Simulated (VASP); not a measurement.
# SiO2 (eos) (P3_221) in VASP: a series of runs, part 2 of 2

VASP 6.6.1.

## Step 5: Single point, LDA

This run uses another cell than the first one, of 12.23 Å³/atom, 1.099 times its volume.

Contents of INCAR:

```
ALGO = Normal
EDIFF = 1E-6
ENCUT = 600
GGA_COMPAT = False
ISIF = 2
ISMEAR = 0
LASPH = True
LCHARG = True
LELF = True
LREAL = False
LVHAR = True
LWAVE = False
NBANDS = 34
NELM = 120
PREC = Accurate
SIGMA = 0.02
```

Contents of KPOINTS:

```
k-points
0
Gamma
  6 6 4
```

Contents of POSCAR:

```
SiO2
1.0
    4.8664478598      0.0000000000      0.0000000000
   -2.4332239299      4.2144674728      0.0000000000
    0.0000000000      0.0000000000      5.3655930446
Si O
3 6
Direct
    0.4646710445      0.0000000000      0.6666666667
    0.0000000000      0.4646710445      0.3333333333
    0.5353289555      0.5353289555      0.0000000000
    0.4110813932      0.2762667500      0.7786727178
    0.2762667500      0.4110813932      0.2213272822
    0.7237332500      0.1348146432      0.4453393845
    0.5889186068      0.8651853568      0.8879939489
    0.8651853568      0.5889186068      0.1120060511
    0.1348146432      0.7237332500      0.5546606155
```

Potentials or basis: VASP PAW LDA potentials, release 64 (Si, O).

Launch:

```sh
$ cat potpaw_LDA.64/Si/POTCAR potpaw_LDA.64/O/POTCAR > POTCAR
$ mpirun -np 1 vasp_std > vasp.out
```

OUTCAR:

```text
EDIFF = 1E-6
   ENCUT = 600
   ISIF = 2
   ISMEAR = 0
   LASPH = True
   LREAL = False
   NELM = 120
   PREC = Accurate

 ion  position               nearest neighbor table
   1  0.465  0.000  0.667-   4 1.61   9 1.61   7 1.61   6 1.61   3 3.03   3 3.03   2 3.03   2 3.03

   2  0.000  0.465  0.333-   5 1.61   6 1.61   8 1.61   9 1.61   3 3.03   3 3.03   1 3.03   1 3.03

   3  0.535  0.535  0.000-   8 1.61   7 1.61   5 1.61   4 1.61   2 3.03   2 3.03   1 3.03   1 3.03

   4  0.411  0.276  0.779-   1 1.61   3 1.61
   5  0.276  0.411  0.221-   2 1.61   3 1.61
   6  0.724  0.135  0.445-   2 1.61   1 1.61
   7  0.589  0.865  0.888-   3 1.61   1 1.61
   8  0.865  0.589  0.112-   3 1.61   2 1.61
   9  0.135  0.724  0.555-   1 1.61   2 1.61

  LATTYP: Found a hexagonal cell.
 ALAT       =     4.8664478598
 C/A-ratio  =     1.1025686906

  Lattice vectors:

 A1 = (   4.8664478598,   0.0000000000,   0.0000000000)
 A2 = (  -2.4332239299,   4.2144674728,   0.0000000000)
 A3 = (   0.0000000000,   0.0000000000,   5.3655930446)

Analysis of symmetry for initial positions (statically):
=====================================================================
 Subroutine PRICEL returns:
 Original cell was already a primitive cell.

 Routine SETGRP: Setting up the symmetry group for a
 hexagonal supercell.

 Subroutine GETGRP returns: Found  6 space group operations
 (whereof  2 operations were pure point group operations)
 out of a pool of 24 trial point group operations.

The static configuration has the point symmetry C_2 .
 The point group associated with its full space group is D_3 .

Analysis of symmetry for dynamics (positions and initial velocities):
=====================================================================
 Subroutine PRICEL returns:
 Original cell was already a primitive cell.
[... 145 lines left out ...]
  Thomas-Fermi vector in A             =   2.375943
   LORBIT       =      0    0 simple, 1 ext, 2 COOP (PROOUT), +10 PAW based schemes
   GGA     = CA    functional components
   LHFCALC =     F    Hartree Fock is set to
   AEXX    =    0.0000 exact exchange contribution
   IVDW    =     0    specifies the selected vdW correction
   LEPSILON=     F    determine dielectric tensor
   LRPA    =     F    only Hartree local field effects (RPA)
 non-spin polarized calculation
 Gauss-broadening in eV      SIGMA  =   0.02
  energy-cutoff  :      600.00
  volume of cell :      110.05
 maximum number of plane-waves:      3690
 NGX is ok and might be reduce to    40
   NGX = 19   NGY = 19   NGZ = 21

 number of electron      47.9999989 magnetization

 Free energy of the ion-electron system (eV)
  ---------------------------------------------------
  ext. energy  EPLUGINS =         0.00000000
  ---------------------------------------------------
  free energy    TOTEN  =       -77.93348814 eV

  energy without entropy =      -77.93348814  energy(sigma->0) =      -77.93348814

 E-fermi :   1.2348     XC(G=0):  -9.9648

 val. band max:        1.0733413240   @ k =   0.3333   0.3333   0.0000
 cond. band min:       6.8999292587   @ k =   0.0000   0.0000   0.0000
 fundamental gap:      5.8265879347
 Fermi energy:         1.2348170292

 k-point     1 :       0.0000    0.0000    0.0000
  band No.  band energies     occupation
      1     -18.1584      2.00000
      2     -16.5450      2.00000
      3     -16.5450      2.00000
      4     -15.8432      2.00000
      5     -15.8363      2.00000
      6     -15.8363      2.00000
[... 877 lines left out ...]
     33      12.5917      0.00000
     34      12.5998      0.00000

------------------------ aborting loop because EDIFF is reached ----------------------------------------

  FORCE on cell =-STRESS in cart. coord.  units (eV):
  Direction    XX          YY          ZZ          XY          YZ          ZX
  --------------------------------------------------------------------------------------
  -------------------------------------------------------------------------------------
  Total        0.1408728      0.1408728      0.1722656     -0.0000000      0.0000000      0.0000000
  in kB        2.0509976      2.0509976      2.5080520     -0.0000000      0.0000000      0.0000000
  external PRESSURE =       2.2033491 kB  Pullay stress =       0.0000000 kB

 VOLUME and BASIS-vectors are now :
 -----------------------------------------------------------------------------
  energy-cutoff  :      600.00
  volume of cell :      110.05
      direct lattice vectors                 reciprocal lattice vectors
     4.866447860  0.000000000  0.000000000     0.205488691  0.118638951  0.000000000
    -2.433223930  4.214467473  0.000000000     0.000000000  0.237277902  0.000000000
     0.000000000  0.000000000  5.365593045     0.000000000  0.000000000  0.186372688

 POSITION                                       TOTAL-FORCE (eV/Angst)
 -----------------------------------------------------------------------------------
      2.26130      0.00000      3.57706        -0.020246     -0.000000      0.000000
     -1.13065      1.95834      1.78853         0.010123     -0.017534      0.000000
      1.30258      2.25613      0.00000         0.010123      0.017534      0.000000
      1.32829      1.16432      4.17804        -0.009715      0.007590     -0.007410
      0.34418      1.73249      1.18755         0.011430     -0.004618      0.007410
      3.19398      0.56817      2.38951        -0.001716     -0.012208     -0.007410
      0.76075      3.64630      4.76461        -0.001716      0.012208      0.007410
      2.77741      2.48198      0.60098         0.011430      0.004618     -0.007410
     -1.10494      3.05015      2.97608        -0.009715     -0.007590      0.007410
 -----------------------------------------------------------------------------------
    total drift:                               -0.000000     -0.000000      0.000000

  FREE ENERGIE OF THE ION-ELECTRON SYSTEM (eV)
  ---------------------------------------------------
  free  energy   TOTEN  =       -77.9334881373 eV

  energy  without entropy=      -77.9334881373  energy(sigma->0) =      -77.93348814
```

OSZICAR:

```text
N       E                     dE             d eps       ncg     rms          rms(c)
DAV:   1     0.281133717161E+03    0.28113E+03   -0.27458E+04  1632   0.147E+03
DAV:   2    -0.690101419444E+02   -0.35014E+03   -0.33855E+03  2114   0.313E+02
DAV:   3    -0.875534143884E+02   -0.18543E+02   -0.18466E+02  2088   0.749E+01
DAV:   4    -0.877555121911E+02   -0.20210E+00   -0.20191E+00  2016   0.880E+00
DAV:   5    -0.877583280273E+02   -0.28158E-02   -0.28145E-02  2080   0.103E+00    0.259E+01
DAV:   6    -0.781775137542E+02    0.95808E+01   -0.34666E+01  1888   0.313E+01    0.131E+01
DAV:   7    -0.780325380791E+02    0.14498E+00   -0.10401E+00  2024   0.494E+00    0.451E+00
DAV:   8    -0.779475964473E+02    0.84942E-01   -0.56581E-02  2030   0.168E+00    0.171E+00
DAV:   9    -0.779331928163E+02    0.14404E-01   -0.17823E-02  2048   0.940E-01    0.262E-01
DAV:  10    -0.779335358950E+02   -0.34308E-03   -0.16915E-03  2030   0.230E-01    0.942E-02
DAV:  11    -0.779334885984E+02    0.47297E-04   -0.41279E-04  2040   0.120E-01    0.200E-02
DAV:  12    -0.779334881446E+02    0.45382E-06   -0.10656E-05  2012   0.191E-02    0.634E-03
DAV:  13    -0.779334881373E+02    0.72523E-08   -0.19321E-06  1480   0.816E-03
   1 F= -.77933488E+02 E0= -.77933488E+02  d E =-.767713E-32
```

It took 2.5 min on 1 thread of Intel Xeon 8259CL, shared host; peak memory 0.25 GiB.

Results:

| Quantity | Value |
| --- | --- |
| Free energy | -77.9335 eV |
| Pressure | 0.2 GPa |
| Largest force | 0.020 eV/Å |
| Band gap on the k mesh | 5.83 eV, indirect (least direct gap 6.12 eV) |

Forces in eV/Å, atoms in the order of the input:
```
Si  -0.020  0.000  0.000
Si   0.010 -0.018  0.000
Si   0.010  0.018  0.000
O   -0.010  0.008 -0.007
O    0.011 -0.005  0.007
O   -0.002 -0.012 -0.007
O   -0.002  0.012  0.007
O    0.011  0.005 -0.007
O   -0.010 -0.008  0.007
```

Levels at points of the mesh, in eV from the valence-band top:
| k point | band 21 | band 22 | band 23 | band 24 | band 25 | band 26 | band 27 | band 28 |
| --- | --- | --- | --- | --- | --- | --- | --- | --- |
| (0.00, 0.00, 0.00) | -1.05 | -0.85 | -0.30 | -0.30 | 5.83 | 9.03 | 9.03 | 9.70 |
| (0.50, 0.00, 0.00) | -1.02 | -0.74 | -0.28 | -0.05 | 8.15 | 8.85 | 9.41 | 9.45 |
| (0.00, 0.00, 0.50) | -1.29 | -0.29 | -0.29 | -0.07 | 7.81 | 7.81 | 8.78 | 9.45 |
| (0.50, 0.00, 0.50) | -0.91 | -0.90 | -0.60 | -0.17 | 8.82 | 9.27 | 9.40 | 9.57 |

A k mesh can miss the band edges. LDA gaps usually lie below the measured ones, often by a third to a half.

## Step 6: The runs side by side

```csv
cell,gap on the mesh (eV),pressure (GPa),largest force (eV/Å)
"a = 4.695, b = 4.695, c = 5.246 Å, angles 90.0, 90.0, 120.0°, 9 atoms",6.16,4.7,0.02
"a = 4.755, b = 4.755, c = 5.282 Å, angles 90.0, 90.0, 120.0°, 9 atoms",6.04,2.9,0.02
"a = 4.812, b = 4.812, c = 5.323 Å, angles 90.0, 90.0, 120.0°, 9 atoms",5.93,1.4,0.02
"a = 4.866, b = 4.866, c = 5.366 Å, angles 90.0, 90.0, 120.0°, 9 atoms",5.83,0.2,0.02
```

Alike in all rows: task single point; level LDA; potentials or basis VASP PAW LDA potentials, release 64 (Si, O); no spin polarisation; k mesh 6 × 6 × 4; cutoff (eV) 600; smearing gaussian 0.02 eV.

Total energies depend on the potentials used, so only differences within one code and one set of settings carry meaning.
